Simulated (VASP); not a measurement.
# TiSi16 (a cell with a defect) in VASP: relaxation of the atoms with PBE

Aim: the relaxation of the atoms of TiSi16 (a cell with a defect) with PBE.

Program: VASP 6.6.1. These are calculated values, not measurements. Logs are shortened: lines on timing, memory, paths and dates and some standing lists are left out, and cuts for length are marked.

### Step 1. The cell of the first run

The cell holds a defect, 17 atoms: a = 7.679 Å, b = 7.679 Å, c = 7.679 Å, α = 60.00°, β = 60.00°, γ = 60.00°.

### Step 2. Relaxation of the atoms, PBE

INCAR

```
ALGO = Normal ; EDIFF = 1E-7
EDIFFG = -0.03 ; ENCUT = 520
GGA = PE ; IBRION = 2
ISIF = 2 ; ISMEAR = -1
LASPH = True ; LCHARG = False
LREAL = Auto ; LWAVE = False
NELM = 80 ; NSW = 80
PREC = Accurate ; SIGMA = 0.02
```

KPOINTS

```
k-points
0
Gamma
  2 2 2
```

POSCAR

```
TiSi16
1.0
    0.0000000000      5.4300000000      5.4300000000
    5.4300000000      0.0000000000      5.4300000000
    5.4300000000      5.4300000000      0.0000000000
Si Ti
16 1
Direct
    0.0000000000      0.0000000000      0.0000000000
    0.1250000000      0.1250000000      0.1250000000
    0.0000000000      0.0000000000      0.5000000000
    0.1250000000      0.1250000000      0.6250000000
    0.0000000000      0.5000000000      0.0000000000
    0.1250000000      0.6250000000      0.1250000000
    0.0000000000      0.5000000000      0.5000000000
    0.1250000000      0.6250000000      0.6250000000
    0.5000000000      0.0000000000      0.0000000000
    0.6250000000      0.1250000000      0.1250000000
    0.5000000000      0.0000000000      0.5000000000
    0.6250000000      0.1250000000      0.6250000000
    0.5000000000      0.5000000000      0.0000000000
    0.6250000000      0.6250000000      0.1250000000
    0.5000000000      0.5000000000      0.5000000000
    0.6250000000      0.6250000000      0.6250000000
    0.3757258000      0.8840086000      0.8750368000
```

Potentials or basis: VASP PAW PBE potentials, release 64 (Si, Ti_sv).

Command:

```bash
cat potpaw_PBE.64/Si/POTCAR potpaw_PBE.64/Ti_sv/POTCAR > POTCAR
mpirun -np 1 vasp_std > vasp.out
```

OUTCAR:

```text
EDIFF = 1E-7
   EDIFFG = -0.03
   ENCUT = 520
   GGA = PE
   IBRION = 2
   ISIF = 2
   ISMEAR = -1
   LASPH = True
   LREAL = Auto
   NELM = 80
   NSW = 80
   PREC = Accurate

 ion  position               nearest neighbor table
   1  0.000  0.000  0.000-   2 2.35   4 2.35   6 2.35  10 2.35  17 2.36
   2  0.125  0.125  0.125-   1 2.35   3 2.35   5 2.35   9 2.35  17 2.67
   3  0.000  0.000  0.500-   2 2.35   4 2.35   8 2.35  12 2.35
   4  0.125  0.125  0.625-   1 2.35   3 2.35   7 2.35  11 2.35  17 2.72
   5  0.000  0.500  0.000-   2 2.35   6 2.35   8 2.35  14 2.35
   6  0.125  0.625  0.125-   1 2.35   5 2.35   7 2.35  13 2.35  17 2.77
   7  0.000  0.500  0.500-   4 2.35   6 2.35   8 2.35  16 2.35
   8  0.125  0.625  0.625-   3 2.35   5 2.35   7 2.35  15 2.35
   9  0.500  0.000  0.000-  17 2.29  10 2.35  12 2.35  14 2.35   2 2.35
  10  0.625  0.125  0.125-   1 2.35   9 2.35  11 2.35  13 2.35
  11  0.500  0.000  0.500-   4 2.35  10 2.35  12 2.35  16 2.35  17 2.35
  12  0.625  0.125  0.625-   3 2.35   9 2.35  11 2.35  15 2.35  17 2.66
  13  0.500  0.500  0.000-   6 2.35  10 2.35  14 2.35  16 2.35  17 2.41
  14  0.625  0.625  0.125-   5 2.35   9 2.35  13 2.35  15 2.35  17 2.71
  15  0.500  0.500  0.500-   8 2.35  12 2.35  14 2.35  16 2.35
  16  0.625  0.625  0.625-   7 2.35  11 2.35  13 2.35  15 2.35  17 2.76
  17  0.376  0.884  0.875-   9 2.29  11 2.35   1 2.36  13 2.41  12 2.66   2 2.67  14 2.71   4 2.72
                            16 2.76   6 2.77

  LATTYP: Found a face centered cubic cell.
 ALAT       =    10.8600000000

  Lattice vectors:

 A1 = (   0.0000000000,   5.4300000000,   5.4300000000)
 A2 = (   5.4300000000,   0.0000000000,   5.4300000000)
 A3 = (   5.4300000000,   5.4300000000,   0.0000000000)

Analysis of symmetry for initial positions (statically):
=====================================================================
 Subroutine PRICEL returns:
 Original cell was already a primitive cell.

 Routine SETGRP: Setting up the symmetry group for a
 face centered cubic supercell.

 Subroutine GETGRP returns: Found  1 space group operations
 (whereof  1 operations were pure point group operations)
 out of a pool of 48 trial point group operations.

The static configuration has the point symmetry C_1 .

Analysis of symmetry for dynamics (positions and initial velocities):
=====================================================================
 Subroutine PRICEL returns:
 Original cell was already a primitive cell.

 Routine SETGRP: Setting up the symmetry group for a
 face centered cubic supercell.

 Subroutine GETGRP returns: Found  1 space group operations
 (whereof  1 operations were pure point group operations)
 out of a pool of 48 trial point group operations.

The dynamic configuration has the point symmetry C_1 .

 Subroutine INISYM returns: Found  1 space group operations
 (whereof  1 operations are pure point group operations),
 and found     1 'primitive' translations

----------------------------------------------------------------------------------------

                                     Primitive cell

  volume of cell :     320.2060

  direct lattice vectors                    reciprocal lattice vectors
     0.000000000  5.430000000  5.430000000    -0.092081031  0.092081031  0.092081031
     5.430000000  0.000000000  5.430000000     0.092081031 -0.092081031  0.092081031
     5.430000000  5.430000000  0.000000000     0.092081031  0.092081031 -0.092081031

  length of vectors
     7.679179644  7.679179644  7.679179644     0.159489025  0.159489025  0.159489025

  position of ions in fractional coordinates (direct lattice)
     0.000000000  0.000000000  0.000000000
     0.125000000  0.125000000  0.125000000
     0.000000000  0.000000000  0.500000000
     0.125000000  0.125000000  0.625000000
     0.000000000  0.500000000  0.000000000
     0.125000000  0.625000000  0.125000000
[... 9 lines left out ...]
     0.625000000  0.625000000  0.625000000
     0.375725800  0.884008600  0.875036800

  ion indices of the primitive-cell ions
   primitive index   ion index
                 1           1
                 2           2
                 3           3
                 4           4
                 5           5
                 6           6
[... 9 lines left out ...]
                16          16
                17          17

----------------------------------------------------------------------------------------

 KPOINTS: k-points

Automatic generation of k-mesh.
 Grid dimensions read from file:
 generate k-points for:    2    2    2

 Generating k-lattice:

  Cartesian coordinates                     Fractional coordinates (reciprocal lattice)
    -0.046040516  0.046040516  0.046040516     0.500000000  0.000000000  0.000000000
     0.046040516 -0.046040516  0.046040516     0.000000000  0.500000000  0.000000000
     0.046040516  0.046040516 -0.046040516     0.000000000  0.000000000  0.500000000

  Length of vectors
     0.079744512  0.079744512  0.079744512

  Shift w.r.t. Gamma in fractional coordinates (k-lattice)
     0.000000000  0.000000000  0.000000000

 Subroutine IBZKPT returns following result:
 ===========================================

 Found      8 irreducible k-points:

 Following reciprocal coordinates:
            Coordinates               Weight
  0.000000  0.000000  0.000000      1.000000
  0.500000  0.000000  0.000000      1.000000
  0.000000  0.500000  0.000000      1.000000
  0.000000  0.000000  0.500000      1.000000
  0.500000  0.500000  0.500000      1.000000
  0.500000  0.500000  0.000000      1.000000
  0.000000  0.500000  0.500000      1.000000
  0.500000  0.000000  0.500000      1.000000
   k-points           NKPTS =      8   k-points in BZ     NKDIM =      8   number of bands    NBANDS=     47
   number of dos      NEDOS =    301   number of ions     NIONS =     17
   total plane-waves  NPLWV = 216000
   dimension x,y,z NGX =    60 NGY =   60 NGZ =   60
   dimension x,y,z NGXF=   120 NGYF=  120 NGZF=  120
   ions per type =              16   1
   NGX,Y,Z   is equivalent  to a cutoff of  12.99, 12.99, 12.99 a.u.
   NGXF,Y,Z  is equivalent  to a cutoff of  25.98, 25.98, 25.98 a.u.
 SYSTEM =  unknown system
   PREC   = accura    normal or accurate (medium, high low for compatibility)
   ISTART =      0    job   : 0-new  1-cont  2-samecut
   ICHARG =      2    charge: 1-file 2-atom 10-const
   ISPIN  =      1    spin polarized calculation?
   LNONCOLLINEAR =      F non collinear calculations
   LSORBIT =      F    spin-orbit coupling
   LASPH  =      T    aspherical Exc in radial PAW
   ENCUT  =  520.0 eV  38.22 Ry    6.18 a.u.  14.28 14.28 14.28*2*pi/ulx,y,z
   NELM   =     80;   NELMIN=  2; NELMDL= -5     # of ELM steps
   EDIFF  = 0.1E-06   stopping-criterion for ELM
   LREAL  =      T    real-space projection
   EDIFFG = -.3E-01   stopping-criterion for IOM
   NSW    =     80    number of steps for IOM
   IBRION =      2    ionic relax: 0-MD 1-quasi-New 2-CG
   NFREE  =      1    steps in history (QN), initial steepest desc. (CG)
   ISIF   =      2    stress and relaxation
   ISYM   =      2    0-nonsym 1-usesym 2-fastsym
   POTIM  = 0.5000    time-step for ionic-motion
   TEBEG  =    0.0;   TEEND  =   0.0 temperature during run
   PSTRESS=    0.0 pullay stress
   NELECT =      76.0000    total number of electrons
   NUPDOWN=      -1.0000    fix difference up-down
   EMIN   =  10.00;   EMAX   =-10.00  energy-range for DOS
   EFERMI =   0.00;   METHOD = LEGACY
   ISMEAR =    -1;   SIGMA  =   0.02  broadening in eV -4-tet -1-fermi 0-gaus
   EFERMI_NEDOS =   21; number of points for ismear=-14 and -15
   IALGO  =     38    algorithm
   IMIX   =      4    mixing-type and parameters
     AMIX     =   0.40;   BMIX     =  1.00
     AMIX_MAG =   1.60;   BMIX_MAG =  1.00
  volume/ion in A,a.u.               =      18.84       127.11
  Fermi-wavevector in a.u.,A,eV,Ry     =   1.013607  1.915439 13.978610  1.027399
  Thomas-Fermi vector in A             =   2.146786
   LORBIT       =      0    0 simple, 1 ext, 2 COOP (PROOUT), +10 PAW based schemes
   GGA     = PE    functional components
   LHFCALC =     F    Hartree Fock is set to
   AEXX    =    0.0000 exact exchange contribution
   IVDW    =     0    specifies the selected vdW correction
   LEPSILON=     F    determine dielectric tensor
   LRPA    =     F    only Hartree local field effects (RPA)
 conjugate gradient relaxation of ions
 non-spin polarized calculation
  energy-cutoff  :      520.00
  volume of cell :      320.21
 maximum number of plane-waves:      8646
 NGX is ok and might be reduce to    60

--------------------------------------- Ionic step        1  -------------------------------------------

 number of electron      76.0000002 magnetization

 Free energy of the ion-electron system (eV)
  ---------------------------------------------------
  ext. energy  EPLUGINS =         0.00000000
  ---------------------------------------------------
  free energy    TOTEN  =       -91.79611054 eV

  energy without entropy =      -91.75262483  energy(sigma->0) =      -91.77436768

------------------------ aborting loop because EDIFF is reached ----------------------------------------

  FORCE on cell =-STRESS in cart. coord.  units (eV):
  Direction    XX          YY          ZZ          XY          YZ          ZX
  --------------------------------------------------------------------------------------
  -------------------------------------------------------------------------------------
  Total        9.9209300      9.9517422      9.9126597      0.6500554      0.6030334      0.0331831
  in kB       49.6401954     49.7943670     49.5988142      3.2526063      3.0173275      0.1660343
  external PRESSURE =      49.6777922 kB  Pullay stress =       0.0000000 kB
[... 342 lines left out ...]
  energy  without entropy=      -92.1895422440  energy(sigma->0) =      -92.20180360

--------------------------------------- Ionic step        8  -------------------------------------------

 number of electron      75.9999998 magnetization

 Free energy of the ion-electron system (eV)
  ---------------------------------------------------
  ext. energy  EPLUGINS =         0.00000000
  ---------------------------------------------------
  free energy    TOTEN  =       -92.21419968 eV

  energy without entropy =      -92.18968774  energy(sigma->0) =      -92.20194371

 E-fermi :   6.9313     XC(G=0):  -9.7514

 val. band max:        6.8932334214   @ k =   0.5000   0.5000   0.0000
 cond. band min:       6.9558114630   @ k =   0.5000   0.0000   0.0000
 fundamental gap:      0.0625780416
 Fermi energy:         6.9312575954

 k-point     1 :       0.0000    0.0000    0.0000
  band No.  band energies     occupation
      1     -49.8784      2.00000
      2     -26.2552      2.00000
      3     -26.2508      2.00000
      4     -26.2468      2.00000
      5      -5.7207      2.00000
      6      -3.5142      2.00000
[... 433 lines left out ...]
  FREE ENERGIE OF THE ION-ELECTRON SYSTEM (eV)
  ---------------------------------------------------
  free  energy   TOTEN  =       -92.2141996816 eV

  energy  without entropy=      -92.1896877354  energy(sigma->0) =      -92.20194371

 reached required accuracy - stopping structural energy minimisation
```

Wall time 32 min (1 thread of Oxide Virtual Turin-like, shared host); peak memory 0.53 GiB.

What came out:

```yaml
Free_energy: -92.2142 eV
Energy_gained_by_relaxing: 24.6 meV/atom
Ionic_steps: 8
Pressure_after_relaxing: 4.0 GPa
Largest_force_after_relaxing: 0.020 eV/Å
Band_gap_on_the_k_mesh: zero (bands 38 and 39 overlap by 0.43 eV)
```

Forces on the atoms (eV/Å):
```
Si   0.005 -0.002  0.002
Si  -0.005  0.005  0.004
Si   0.004 -0.007  0.004
Si  -0.001  0.003  0.000
Si  -0.001  0.003 -0.005
Si   0.004 -0.004 -0.002
Si  -0.002  0.001 -0.002
Si   0.001  0.000  0.001
Si  -0.002 -0.007 -0.002
Si  -0.001 -0.004  0.002
Si   0.006  0.002  0.002
Si   0.003  0.004 -0.006
Si  -0.010  0.014 -0.009
Si   0.009 -0.001  0.009
Si  -0.006  0.003 -0.001
Si  -0.001 -0.005  0.005
Ti  -0.003 -0.004 -0.001
```

The path:
| step | energy change (eV) | largest force (eV/Å) | pressure (GPa) |
| --- | --- | --- | --- |
| 1 | 0.0000 | 2.3470 | 4.97 |
| 2 | -0.4002 | 0.7283 | 4.01 |
| 3 | -0.4030 | 0.4922 | 4.03 |
| 4 | -0.4146 | 0.2353 | 4.00 |
| 5 | -0.4160 | 0.1169 | 4.01 |
| 6 | -0.4178 | 0.0578 | 4.02 |
| 7 | -0.4180 | 0.0311 | 4.03 |
| 8 | -0.4181 | 0.0197 | 4.02 |

Final structure:
```
Si Ti
1.0
     0.00000    5.43000    5.43000
     5.43000    0.00000    5.43000
     5.43000    5.43000    0.00000
Si Ti
16 1
Direct
  0.98776 0.00428 0.00408
  0.12207 0.12855 0.12839
  0.00167 0.99545 0.50165
  0.12174 0.12847 0.62167
  0.00151 0.50186 0.99553
  0.12147 0.62229 0.12821
  0.00138 0.50171 0.50136
  0.12501 0.62492 0.62501
  0.50461 0.00475 0.00460
  0.62513 0.12670 0.12500
  0.50414 0.00433 0.48761
  0.62841 0.12856 0.62202
  0.50369 0.48921 0.00367
  0.62832 0.62262 0.12831
  0.49552 0.50188 0.50150
  0.62823 0.62231 0.62142
  0.37508 0.87611 0.87500
```

Levels at points of the mesh, in eV from the Fermi level:
```tsv
k point	band 35	band 36	band 37	band 38	band 39	band 40
(0.00, 0.00, 0.00)	-0.99	-0.99	-0.41	-0.41	-0.40	-0.10
(0.50, 0.00, 0.00)	-1.37	-1.37	-0.28	0.02	0.04	0.44
(0.00, 0.50, 0.00)	-1.37	-1.37	-0.28	0.03	0.03	0.44
(0.00, 0.00, 0.50)	-1.37	-1.37	-0.28	0.02	0.04	0.44
(0.50, 0.50, 0.50)	-1.37	-1.37	-0.27	0.03	0.04	0.44
(0.50, 0.50, 0.00)	-2.01	-1.88	-0.71	-0.04	0.56	0.57
(0.00, 0.50, 0.50)	-2.01	-1.88	-0.71	-0.04	0.57	0.57
(0.50, 0.00, 0.50)	-2.01	-1.88	-0.71	-0.04	0.57	0.57
```

Caveat: the k points lie up to 0.50 Å⁻¹ apart.

The gap in the log of VASP goes by the Fermi energy; the results here count the filled bands.